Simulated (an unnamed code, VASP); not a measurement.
Cu: VASP beside the unnamed code

File INCAR:

```
SYSTEM = Cu
  PREC = Accurate
  ENCUT = 820
  EDIFF = 1E-6
  ISMEAR = 0
  SIGMA = 0.15
  LREAL = .FALSE.
  LASPH = .TRUE.
  NELM = 120
  ALGO = Normal
  ISIF = 2
  LWAVE = .FALSE.
  LCHARG = .FALSE.
  NBANDS = 16
  GGA_COMPAT = .FALSE.
```

File KPOINTS:

```
Automatic mesh
0
G
  22 22 22
  0 0 0
```

Contents of POSCAR:

```
Cu
1.0
   -1.4631000000      1.4631000000      1.3578500000
    1.4631000000     -1.4631000000      1.3578500000
    1.4631000000      1.4631000000     -1.3578500000
Cu
1
Direct
    0.0000000000      0.0000000000      0.0000000000
```

Input for the unnamed code:

```yaml
crystal:
  lattice:
    - [-1.4631, 1.4631, 1.35785]
    - [1.4631, -1.4631, 1.35785]
    - [1.4631, 1.4631, -1.35785]
  atoms:
    - { symbol: Cu, position: [0.0, 0.0, 0.0] }
basis:
  ecutwfc: 520.0
kpoints:
  mp_grid: { grid: [22, 22, 22] }
hamiltonian:
  xc: lda
  pseudopotentials: { kind: paw, paw: { folder: soft_1 } }
scf:
  occupations: { method: gaussian, width: 0.15 }
output:
  forces: true
  stress: true
  eigenvalues: true
```

Alike in both runs: task single point; functional LDA; k mesh 22 × 22 × 22; occupations gaussian, width 0.15 eV; no spin polarisation.

|  | VASP | unnamed code |
| --- | --- | --- |
| version | VASP 6.6.1 | unnamed code |
| potentials or method | VASP PAW LDA potentials, release 64 (Cu_sv_GW) | scalar-relativistic, plane waves, PAW |
| plane-wave cutoff (eV) | 820 | 520 |
| valence electrons in the cell | 19 | 19 |

```tsv
	VASP	unnamed code	unnamed code less VASP
gap on the k mesh at the Fermi level (eV)	none	none	-
pressure (GPa)	-10.4	-9.8	+0.56
```

The unnamed code warns that its potentials were made for another functional, while VASP's fit it. LDA's correlation is that of Perdew and Zunger in VASP and of Perdew and Wang (1992) in the unnamed code. A gap of «none» marks a metal or a gap that the smearing closes.

Time and hardware:

- unnamed code: 3.4 s of wall time on 1 thread of an AMD EPYC 9R45 (Zen 5), started by `dft run input.yaml --threads 1 --pin off --max-ram 2048MiB --backend cpu --events-out ev --progress --plain --runs-dir out`.

Each time is that of a single run on a host shared with other jobs, which can slow it. A time includes anything else that the run computed. The unnamed code was a development build.
